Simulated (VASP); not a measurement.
**Mo: single point with LDA**

Mo:

```
Mo
1.0
    -1.52400    1.52400    1.52400
     1.52400   -1.52400    1.52400
     1.52400    1.52400   -1.52400
Mo
1
Direct
  0.00000 0.00000 0.00000
```

| Item | Value |
| --- | --- |
| Program | VASP 6.6.1 |
| Task | single point |
| Functional | LDA |
| Potentials or basis | VASP PAW LDA potentials, release 64 (Mo_sv) |
| Cutoff | 500 eV |
| k mesh | 18 × 18 × 18 |
| Occupations | gaussian, width 0.1 eV |
| Spin | no spin polarisation |
| Dipole correction | no |
| Further INCAR settings | ALGO = Normal; EDIFF = 1e-06; NBANDS = 13 |

The pressure is 22.3 GPa. The band gap on the k mesh is zero (bands 7 and 8 overlap by 6.19 eV).

Levels at points of the mesh, in eV from the Fermi level:
| k point | band 3 | band 4 | band 5 | band 6 | band 7 | band 8 | band 9 | band 10 | band 11 | band 12 |
| --- | --- | --- | --- | --- | --- | --- | --- | --- | --- | --- |
| (0.00, 0.00, 0.00) | -34.20 | -34.20 | -7.56 | -1.63 | -1.63 | -1.63 | 1.76 | 1.76 | 14.90 | 14.90 |
| (0.50, 0.00, 0.00) | -34.80 | -34.22 | -6.00 | -3.96 | 1.87 | 2.08 | 2.57 | 5.47 | 12.11 | 13.21 |
| (0.50, 0.50, 0.50) | -35.51 | -35.51 | -6.32 | -6.32 | 4.56 | 4.56 | 4.56 | 9.83 | 9.83 | 9.83 |

It took 26 s on 1 thread of Intel Xeon 8481C, on a shared host, peak memory 0.15 GiB.

Caveat: the cell stands under pressure.
